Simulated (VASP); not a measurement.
# MnS (F-43m) in VASP: notebook

Runs on MnS. Level: PBEsol. Tasks: single point.

Program: VASP 6.6.1. These are calculated values, not measurements. Logs are shortened: lines on timing, memory, paths and dates and some standing lists are left out, and cuts for length are marked.

## (1) The cell of the first run

It takes space group F-43m (No. 216, cubic). Conventional cell: a = 5.352 Å, b = 5.352 Å, c = 5.352 Å, α = 90.00°, β = 90.00°, γ = 90.00°. Within 3.1 Å of Mn (site symmetry -43m) lie 4 S at 2.32 Å. Within 3.1 Å of S (site symmetry -43m) lie 4 Mn at 2.32 Å.

## (2) Single point, PBEsol, collinear spin, ferromagnetic start (19.17 Å³/atom)

File INCAR:

```
SYSTEM = MnS
PREC = Accurate
ENCUT = 520
EDIFF = 1E-6
ISMEAR = 0
SIGMA = 0.1
LREAL = .False.
LASPH = .True.
NELM = 150
ALGO = Normal
ISIF = 2
LWAVE = .False.
LCHARG = .False.
ISPIN = 2
MAGMOM = 4.29 0
LORBIT = 11
LMAXMIX = 4
GGA = PS
NBANDS = 20
```

File KPOINTS:

```
regular mesh
0
Gamma
  14 14 14
  0 0 0
```

File POSCAR:

```
MnS
1.0
    0.0000000000      2.6761620051      2.6761620051
    2.6761620051      0.0000000000      2.6761620051
    2.6761620051      2.6761620051      0.0000000000
Mn S
1 1
Direct
    0.0000000000      0.0000000000      0.0000000000
    0.2500000000      0.2500000000      0.2500000000
```

Potentials or basis: VASP PAW PBE potentials, release 64 (Mn_pv, S).

Command:

```console
cat potpaw_PBE.64/Mn_pv/POTCAR potpaw_PBE.64/S/POTCAR > POTCAR
mpirun -np 1 vasp_std > vasp.out
```

OUTCAR:

```text
SYSTEM = MnS
   PREC = Accurate
   ENCUT = 520
   EDIFF = 1E-6
   ISMEAR = 0
   LREAL = .False.
   LASPH = .True.
   NELM = 150
   ISIF = 2
   ISPIN = 2
   LORBIT = 11
   GGA = PS

 ion  position               nearest neighbor table
   1  0.000  0.000  0.000-   2 2.32   2 2.32   2 2.32   2 2.32
   2  0.250  0.250  0.250-   1 2.32   1 2.32   1 2.32   1 2.32

  LATTYP: Found a face centered cubic cell.
 ALAT       =     5.3523240102

  Lattice vectors:

 A1 = (   0.0000000000,   2.6761620051,   2.6761620051)
 A2 = (   2.6761620051,   0.0000000000,   2.6761620051)
 A3 = (   2.6761620051,   2.6761620051,   0.0000000000)

Analysis of symmetry for initial positions (statically):
=====================================================================
 Subroutine PRICEL returns:
 Original cell was already a primitive cell.

 Routine SETGRP: Setting up the symmetry group for a
 face centered cubic supercell.

 Subroutine GETGRP returns: Found 24 space group operations
 (whereof 24 operations were pure point group operations)
 out of a pool of 48 trial point group operations.

The static configuration has the point symmetry T_d .

Analysis of symmetry for dynamics (positions and initial velocities):
=====================================================================
 Subroutine PRICEL returns:
 Original cell was already a primitive cell.

 Routine SETGRP: Setting up the symmetry group for a
 face centered cubic supercell.

 Subroutine GETGRP returns: Found 24 space group operations
 (whereof 24 operations were pure point group operations)
 out of a pool of 48 trial point group operations.

The dynamic configuration has the point symmetry T_d .

Analysis of structural, dynamic, and magnetic symmetry:
=====================================================================
 Subroutine PRICEL returns:
 Original cell was already a primitive cell.

 Routine SETGRP: Setting up the symmetry group for a
 face centered cubic supercell.

 Subroutine GETGRP returns: Found 24 space group operations
 (whereof 24 operations were pure point group operations)
 out of a pool of 48 trial point group operations.

The overall configuration has the point symmetry T_d .

 Subroutine INISYM returns: Found 24 space group operations
 (whereof 24 operations are pure point group operations),
 and found     1 'primitive' translations

----------------------------------------------------------------------------------------

                                     Primitive cell

  volume of cell :      38.3325

  direct lattice vectors                    reciprocal lattice vectors
     0.000000000  2.676162005  2.676162005    -0.186834728  0.186834728  0.186834728
     2.676162005  0.000000000  2.676162005     0.186834728 -0.186834728  0.186834728
     2.676162005  2.676162005  0.000000000     0.186834728  0.186834728 -0.186834728

  length of vectors
     3.784664603  3.784664603  3.784664603     0.323607241  0.323607241  0.323607241

  position of ions in fractional coordinates (direct lattice)
     0.000000000  0.000000000  0.000000000
     0.250000000  0.250000000  0.250000000

  ion indices of the primitive-cell ions
   primitive index   ion index
                 1           1
                 2           2

----------------------------------------------------------------------------------------

 KPOINTS: regular mesh

Automatic generation of k-mesh.
 Grid dimensions read from file:
 generate k-points for:   14   14   14

 Generating k-lattice:

  Cartesian coordinates                     Fractional coordinates (reciprocal lattice)
    -0.013345338  0.013345338  0.013345338     0.071428571  0.000000000  0.000000000
     0.013345338 -0.013345338  0.013345338     0.000000000  0.071428571  0.000000000
     0.013345338  0.013345338 -0.013345338     0.000000000  0.000000000  0.071428571

  Length of vectors
     0.023114803  0.023114803  0.023114803

  Shift w.r.t. Gamma in fractional coordinates (k-lattice)
     0.000000000  0.000000000  0.000000000

 Subroutine IBZKPT returns following result:
 ===========================================

 Found    104 irreducible k-points:

 Following reciprocal coordinates:
            Coordinates               Weight
  0.000000  0.000000  0.000000      1.000000
  0.071429  0.000000  0.000000      8.000000
  0.142857  0.000000  0.000000      8.000000
  0.214286  0.000000  0.000000      8.000000
  0.285714  0.000000  0.000000      8.000000
  0.357143  0.000000  0.000000      8.000000
[... 16 lines left out ...]
  0.214286  0.142857  0.000000     24.000000
  0.285714  0.142857  0.000000     24.000000
 [... further k-points ...]
   k-points           NKPTS =    104   k-points in BZ     NKDIM =    104   number of bands    NBANDS=     20
   number of dos      NEDOS =    301   number of ions     NIONS =      2
   total plane-waves  NPLWV =  21952
   dimension x,y,z NGX =    28 NGY =   28 NGZ =   28
   dimension x,y,z NGXF=    56 NGYF=   56 NGZF=   56
   ions per type =               1   1
   NGX,Y,Z   is equivalent  to a cutoff of  12.30, 12.30, 12.30 a.u.
   NGXF,Y,Z  is equivalent  to a cutoff of  24.60, 24.60, 24.60 a.u.
 SYSTEM =  MnS
   PREC   = accura    normal or accurate (medium, high low for compatibility)
   ISTART =      0    job   : 0-new  1-cont  2-samecut
   ICHARG =      2    charge: 1-file 2-atom 10-const
   ISPIN  =      2    spin polarized calculation?
   LNONCOLLINEAR =      F non collinear calculations
   LSORBIT =      F    spin-orbit coupling
   LASPH  =      T    aspherical Exc in radial PAW
   ENCUT  =  520.0 eV  38.22 Ry    6.18 a.u.   7.04  7.04  7.04*2*pi/ulx,y,z
   NELM   =    150;   NELMIN=  2; NELMDL= -5     # of ELM steps
   EDIFF  = 0.1E-05   stopping-criterion for ELM
   LREAL  =      F    real-space projection
   EDIFFG = 0.1E-04   stopping-criterion for IOM
   NSW    =      0    number of steps for IOM
   IBRION =     -1    ionic relax: 0-MD 1-quasi-New 2-CG
   NFREE  =      0    steps in history (QN), initial steepest desc. (CG)
   ISIF   =      2    stress and relaxation
   ISYM   =      2    0-nonsym 1-usesym 2-fastsym
   POTIM  = 0.5000    time-step for ionic-motion
   TEBEG  =    0.0;   TEEND  =   0.0 temperature during run
   PSTRESS=    0.0 pullay stress
   NELECT =      19.0000    total number of electrons
   NUPDOWN=      -1.0000    fix difference up-down
   EMIN   =  10.00;   EMAX   =-10.00  energy-range for DOS
   EFERMI =   0.00;   METHOD = LEGACY
   ISMEAR =     0;   SIGMA  =   0.10  broadening in eV -4-tet -1-fermi 0-gaus
   EFERMI_NEDOS =   21; number of points for ismear=-14 and -15
   IALGO  =     38    algorithm
   IMIX   =      4    mixing-type and parameters
     AMIX     =   0.40;   BMIX     =  1.00
     AMIX_MAG =   1.60;   BMIX_MAG =  1.00
  volume/ion in A,a.u.               =      19.17       129.34
  Fermi-wavevector in a.u.,A,eV,Ry     =   1.295598  2.448325 22.838391  1.678574
  Thomas-Fermi vector in A             =   2.427108
   LORBIT       =     11    0 simple, 1 ext, 2 COOP (PROOUT), +10 PAW based schemes
   GGA     = PS    functional components
   LHFCALC =     F    Hartree Fock is set to
   AEXX    =    0.0000 exact exchange contribution
   IVDW    =     0    specifies the selected vdW correction
   LEPSILON=     F    determine dielectric tensor
   LRPA    =     F    only Hartree local field effects (RPA)
 spin polarized calculation
 Gauss-broadening in eV      SIGMA  =   0.10
  energy-cutoff  :      520.00
  volume of cell :       38.33
 maximum number of plane-waves:      1056
   NGX = 15   NGY = 15   NGZ = 15

 number of electron      19.0000017 magnetization       4.3067218

 Free energy of the ion-electron system (eV)
  ---------------------------------------------------
  ext. energy  EPLUGINS =         0.00000000
  ---------------------------------------------------
  free energy    TOTEN  =       -14.75827211 eV

  energy without entropy =      -14.75150052  energy(sigma->0) =      -14.75488631

 E-fermi :   5.3668     XC(G=0): -10.2047

 val. band max:        5.3660631817   @ k =  -0.4286   0.2857   0.0714
 cond. band min:       5.3727783792   @ k =   0.4286   0.1429   0.0714
 fundamental gap:      0.0067151975
 Fermi energy:         5.3668288614

 spin component 1

 k-point     1 :       0.0000    0.0000    0.0000
  band No.  band energies     occupation
      1     -44.7337      1.00000
      2     -44.7337      1.00000
      3     -44.7337      1.00000
      4      -9.0595      1.00000
      5       0.3633      1.00000
      6       0.3633      1.00000
[... 12 lines left out ...]
     19      18.4399      0.00000
     20      18.9843      0.00000
[... 507 lines left out ...]
 k-point    24 :       0.2857    0.1429    0.0000
  band No.  band energies     occupation
      1     -44.7372      1.00000
      2     -44.7347      1.00000
      3     -44.7346      1.00000
      4      -8.5692      1.00000
      5      -0.3084      1.00000
      6       0.5201      1.00000
[... 12 lines left out ...]
     19      18.7395      0.00000
     20      21.8558      0.00000

 [... further k-points ...]

 spin component 2

 k-point     1 :       0.0000    0.0000    0.0000
  band No.  band energies     occupation
      1     -40.6833      1.00000
      2     -40.6833      1.00000
      3     -40.6833      1.00000
      4      -8.7705      1.00000
      5       1.7295      1.00000
      6       1.7295      1.00000
[... 12 lines left out ...]
     19      19.0910      0.00000
     20      19.7506      0.00000
[... 507 lines left out ...]
 k-point    24 :       0.2857    0.1429    0.0000
  band No.  band energies     occupation
      1     -40.6881      1.00000
      2     -40.6847      1.00000
      3     -40.6846      1.00000
      4      -8.3016      1.00000
      5       0.6194      1.00000
      6       1.7360      1.00000
[... 12 lines left out ...]
     19      19.4959      0.00000
     20      22.5608      0.00000

 [... further k-points ...]

------------------------ aborting loop because EDIFF is reached ----------------------------------------

  FORCE on cell =-STRESS in cart. coord.  units (eV):
  Direction    XX          YY          ZZ          XY          YZ          ZX
  --------------------------------------------------------------------------------------
  -------------------------------------------------------------------------------------
  Total        0.5007559      0.5007559      0.5007559      0.0000000      0.0000000      0.0000000
  in kB       20.9300098     20.9300098     20.9300098      0.0000000      0.0000000      0.0000000
  external PRESSURE =      20.9300098 kB  Pullay stress =       0.0000000 kB

 VOLUME and BASIS-vectors are now :
 -----------------------------------------------------------------------------
  energy-cutoff  :      520.00
  volume of cell :       38.33
      direct lattice vectors                 reciprocal lattice vectors
     0.000000000  2.676162005  2.676162005    -0.186834728  0.186834728  0.186834728
     2.676162005  0.000000000  2.676162005     0.186834728 -0.186834728  0.186834728
     2.676162005  2.676162005  0.000000000     0.186834728  0.186834728 -0.186834728

 POSITION                                       TOTAL-FORCE (eV/Angst)
 -----------------------------------------------------------------------------------
      0.00000      0.00000      0.00000         0.000000      0.000000      0.000000
      1.33808      1.33808      1.33808         0.000000     -0.000000      0.000000
 -----------------------------------------------------------------------------------
    total drift:                                0.000000      0.000000      0.000000

  FREE ENERGIE OF THE ION-ELECTRON SYSTEM (eV)
  ---------------------------------------------------
  free  energy   TOTEN  =       -14.7582721123 eV

  energy  without entropy=      -14.7515005174  energy(sigma->0) =      -14.75488631

 total charge

# of ion       s       p       d       tot
------------------------------------------
    1        0.291   6.267   4.985  11.543
    2        1.314   2.433   0.000   3.747
--------------------------------------------------
tot          1.604   8.700   4.985  15.290

 magnetization (x)

# of ion       s       p       d       tot
------------------------------------------
    1        0.046   0.068   3.768   3.882
    2        0.008   0.024   0.000   0.031
--------------------------------------------------
tot          0.054   0.092   3.768   3.914
```

Wall time 2.6 min (1 thread of Intel Xeon Platinum 8259CL at 2.50GHz (Skylake/Cascade Lake), shared host); peak memory 0.23 GiB.

What came out:

```
Free energy                                           : -14.7583 eV
Pressure                                              : 2.1 GPa
Net moment                                            : 4.31 μB per cell
Site moments                                          : Mn +3.88; S +0.03 μB
Valence electrons inside the program's atomic spheres : Mn 11.54; S 3.75
```

Caveat: the PAW data sets were made with another functional, which shifts forces and pressure a little; a cell with one magnetic atom can't hold antiferromagnetic order, which such compounds often take; semilocal functionals often make such compounds metallic where correlation or magnetic order opens a gap, which also shifts bond lengths. With open d or f shells a metallic result of PBEsol can be an artefact of self-interaction; +U or a hybrid may open a gap.

## (3) Single point, PBEsol, collinear spin, ferromagnetic start (19.78 Å³/atom)

This run uses another cell than the first one, of 19.78 Å³/atom.

INCAR is that of step 2.

KPOINTS is that of step 2.

File POSCAR:

```
MnS
1.0
    0.0000000000      2.7043342018      2.7043342018
    2.7043342018      0.0000000000      2.7043342018
    2.7043342018      2.7043342018      0.0000000000
Mn S
1 1
Direct
    0.0000000000      0.0000000000      0.0000000000
    0.2500000000      0.2500000000      0.2500000000
```

Potentials or basis: VASP PAW PBE potentials, release 64 (Mn_pv, S).

Command:

```console
cat potpaw_PBE.64/Mn_pv/POTCAR potpaw_PBE.64/S/POTCAR > POTCAR
mpirun -np 1 vasp_std > vasp.out
```

Run time: 2.6 min. Hardware: 1 thread of Intel Xeon Platinum 8259CL at 2.50GHz (Skylake/Cascade Lake), shared host; peak memory 0.25 GiB.

Results (log left out):

```yaml
Free_energy: -14.7697 eV
Pressure: 0.9 GPa
Net_moment: 4.45 μB per cell
Site_moments: Mn +3.99; S +0.04 μB
Valence_electrons_inside_the_program's_atomic_spheres: Mn 11.50; S 3.74
```

Levels at points of the mesh, in eV from the Fermi level:
Spin up:
```
           k point  band 10  band 11  band 12  band 13  band 14  band 15
(0.00, 0.00, 0.00)     0.91     0.91     0.91     1.55     6.22     6.22
(0.50, 0.00, 0.00)    -2.48    -0.29    -0.29     3.46     6.71     6.71
(0.50, 0.50, 0.00)    -2.36    -1.80    -1.80     3.16     4.76    10.09
```
Spin down:
```tsv
k point	band 3	band 4	band 5	band 6	band 7	band 8	band 9	band 10	band 11	band 12
(0.00, 0.00, 0.00)	-46.02	-13.98	-3.53	-3.53	-3.53	0.83	0.83	2.29	3.41	3.41
(0.50, 0.00, 0.00)	-46.02	-13.18	-5.52	-3.41	-3.41	0.84	0.97	0.97	2.23	2.23
(0.50, 0.50, 0.00)	-46.02	-12.92	-5.43	-3.47	-3.47	-0.31	0.88	1.33	1.33	1.35
```

Caveat: the PAW data sets were made with another functional, which shifts forces and pressure a little; a cell with one magnetic atom can't hold antiferromagnetic order, which such compounds often take; semilocal functionals often make such compounds metallic where correlation or magnetic order opens a gap, which also shifts bond lengths. With open d or f shells a metallic result of PBEsol can be an artefact of self-interaction; +U or a hybrid may open a gap.
